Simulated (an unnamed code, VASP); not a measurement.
# TlZn2 in VASP and in the unnamed code

```
Zn Tl
1.0
     2.99915    0.00000    0.00000
    -1.49957    2.59734    0.00000
     0.00000    0.00000    7.61841
Zn Tl
2 1
Direct
  0.33333 0.66667 0.86260
  0.66667 0.33333 0.13740
  0.00000 0.00000 0.50000
```

Alike in both runs: task relaxation of cell and atoms; functional PBE; k mesh 6 × 6 × 2; occupations gaussian, width 0.1 eV; no spin polarisation.

|  | VASP | unnamed code |
| --- | --- | --- |
| version | VASP 6.6.1 | unnamed code |
| potentials or method | VASP PAW PBE potentials, release 64 (Zn, Tl_d) | scalar-relativistic, plane waves, PAW |
| plane-wave cutoff (eV) | 500 | 420 |
| valence electrons in the cell | 37 | 37 |

```csv
,VASP,unnamed code,unnamed code less VASP
"gap on the k mesh at the Fermi level, each at its own relaxed structure (eV)",none,none,-
relaxed volume (Å³/atom),20.97,21.62,+0.645
relaxed length of the cell vector where the two differ most in proportion (Å),6.263,5.977,-0.2860
```

A gap of «none» marks a metal or a gap that the smearing closes.

The k mesh is coarse, so the values compare programs but aren't converged. Neither program's run includes spin-orbit coupling.

Cost of the runs:

|  | VASP | unnamed code |
| --- | --- | --- |
| wall time | not given | 64 s |
| run on | 1 core | 1 thread |
| processor | Intel Xeon 8259CL | Intel Xeon at 2.5 GHz (Skylake/Cascade Lake) |
| launch command | `mpirun -np 1 vasp_std > vasp.out` | `dft run input.yaml --threads 1 --pin off --max-ram 2560MiB --backend cpu --events-out ev --progress --plain --runs-dir out` |

Each run was timed once on a host shared with other jobs, which can slow it. The unnamed code's time covers its whole relaxation, of 14 steps. The unnamed code was a development build. These times show the scale of the cost.
